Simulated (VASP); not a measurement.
Set up this calculation in VASP 6.6.1, as the native input.

| Item | Value |
| --- | --- |
| Task | single point |
| Functional | PBE |
| Dispersion | D3(BJ) |
| Potentials or basis | VASP PAW PBE potentials, release 64 (Mg, Te) |
| Cutoff | 520 eV |
| k mesh | 3 × 3 × 1 |
| Occupations | gaussian, width 0.03 eV |
| Spin | no spin polarisation |
| Dipole correction | yes |
| Further INCAR settings | ALGO = Normal; EDIFF = 1e-06; NBANDS = 66; NELMDL = -8 |

The structure of MgTe lies in POSCAR:

```
MgTe
1.0
    7.3850678162      0.0000000000      0.0000000000
    0.0000000000      7.8649287648      0.0000000000
    0.0000000000      0.0000000000     25.3520468120
Mg Te
12 12
Direct
   -0.0388749966      0.6089161439      0.2984077607
    0.4611250034      0.3910838561      0.2984077607
    0.0118532876      0.1694749650      0.3608681791
    0.5118532876      0.8305250350      0.3608681791
    0.0121456594      0.6684294166      0.4579317598
    0.5121456594      0.3315705834      0.4579317598
    0.0121475118      0.1684307104      0.5420680936
    0.5121475118      0.8315692896      0.5420680936
    0.0118619867      0.6694762260      0.6391321385
    0.5118619867      0.3305237740      0.6391321385
   -0.0388677309      0.1089168715      0.7015913782
    0.4611322691      0.8910831285      0.7015913782
    0.6179662802      0.6871289843      0.2667293682
    0.1179662802      0.3128710157      0.2667293682
    0.6309357110      0.1687457733      0.3669086838
    0.1309357110      0.8312542267      0.3669086838
    0.6349565816      0.6666149253      0.4523523549
    0.1349565816      0.3333850747      0.4523523549
    0.6349576518      0.1666141808      0.5476476579
    0.1349576518      0.8333858192      0.5476476579
    0.6309439832      0.6687444376      0.6330918983
    0.1309439832      0.3312555624      0.6330918983
    0.6179740742      0.1871258448      0.7332707271
    0.1179740742      0.8128741552      0.7332707271
```

The input as run:

INCAR

```
ALGO = Normal
DIPOL = 0.5 0.5 0.500
EDIFF = 1E-6
ENCUT = 520
GGA = PE
GGA_COMPAT = False
IDIPOL = 3
ISIF = 2
ISMEAR = 0
IVDW = 12
LASPH = True
LCHARG = False
LDIPOL = True
LREAL = False
LWAVE = False
NBANDS = 66
NELM = 120
NELMDL = -8
PREC = Accurate
SIGMA = 0.03
```

KPOINTS

```
k-points
0
Gamma
  3 3 1
```

Potentials or basis: VASP PAW PBE potentials, release 64 (Mg, Te).

Run with:

```console
$ cat potpaw_PBE.64/Mg/POTCAR potpaw_PBE.64/Te/POTCAR > POTCAR
$ mpirun -np 1 vasp_std > vasp.out
```

It gave:

```yaml
Largest_force: 0.046 eV/Å
Band_gap_on_the_k_mesh: 2.68 eV
Dispersion_energy_per_atom: -0.247 eV
```

Caveat: spin-orbit coupling is left out, which moves the levels of the heavy elements.

Run time: 40 min on 1 thread of Intel Xeon 8259CL, on a shared host, peak memory 1.2 GiB.
